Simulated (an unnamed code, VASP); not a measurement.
TlBr: VASP beside the unnamed code

INCAR

```
SYSTEM = TlBr
PREC = Accurate
ENCUT = 500
EDIFF = 1E-6
ISMEAR = 0
SIGMA = 0.03
LREAL = .FALSE.
LASPH = .TRUE.
NELM = 120
ALGO = Normal
ISIF = 2
LWAVE = .FALSE.
LCHARG = .FALSE.
GGA = PE
NBANDS = 17
GGA_COMPAT = .FALSE.
```

The input KPOINTS:

```
regular mesh
0
G
  7 7 7
  0 0 0
```

File POSCAR:

```
TlBr
1.0
    3.9800000000      0.0000000000      0.0000000000
    0.0000000000      3.9800000000      0.0000000000
    0.0000000000      0.0000000000      3.9800000000
Tl Br
1 1
Direct
    0.0000000000      0.0000000000      0.0000000000
    0.5000000000      0.5000000000      0.5000000000
```

The input input.yaml:

```yaml
crystal:
  lattice:
    - [3.98, 0.0, 0.0]
    - [0.0, 3.98, 0.0]
    - [0.0, 0.0, 3.98]
  atoms:
    - { symbol: Tl, position: [0.0, 0.0, 0.0] }
    - { symbol: Br, position: [0.5, 0.5, 0.5] }
kpoints:
  mp_grid: { grid: [7, 7, 7] }
scf:
  occupations: { method: gaussian, width: 0.03 }
hamiltonian:
  xc: pbe
  pseudopotentials: { kind: all_electron, lapw: { basis_error: 0.001 } }
output:
  forces: true
  stress: true
  eigenvalues: true
```

Alike in both runs: task single point; functional PBE; k mesh 7 × 7 × 7; occupations gaussian, width 0.03 eV; no spin polarisation.

|  | VASP | unnamed code |
| --- | --- | --- |
| version | VASP 6.6.1 | unnamed code |
| potentials or method | VASP PAW PBE potentials, release 64 (Tl_d, Br), cutoff 500 eV | all-electron LAPW, scalar-relativistic |

The unnamed code gave:

| Item | Value |
| --- | --- |
| gap on the k mesh at the Fermi level (eV) | 2.29 |
| least direct gap on the mesh (eV) | 2.29 |
| pressure (GPa) | 1.2 |

Problem. Estimate VASP's values.

Solution. gap on the k mesh at the Fermi level (eV): 2.30; least direct gap on the mesh (eV): 2.30; pressure (GPa): 1.2.

The unnamed code ran all-electron here, and VASP with PAW potentials.

Neither program's run includes spin-orbit coupling.

Run times:

- unnamed code: 13 s of wall time on 1 thread of an Intel Xeon at 2.5 GHz (Skylake/Cascade Lake), started by `dft run input.yaml --threads 1 --pin off --max-ram 3072MiB --backend cpu --events-out ev --progress --plain --runs-dir out`.

Each time is that of a single run on a shared host, so it is rough. A time includes anything else that the run computed. The unnamed code was a development build.
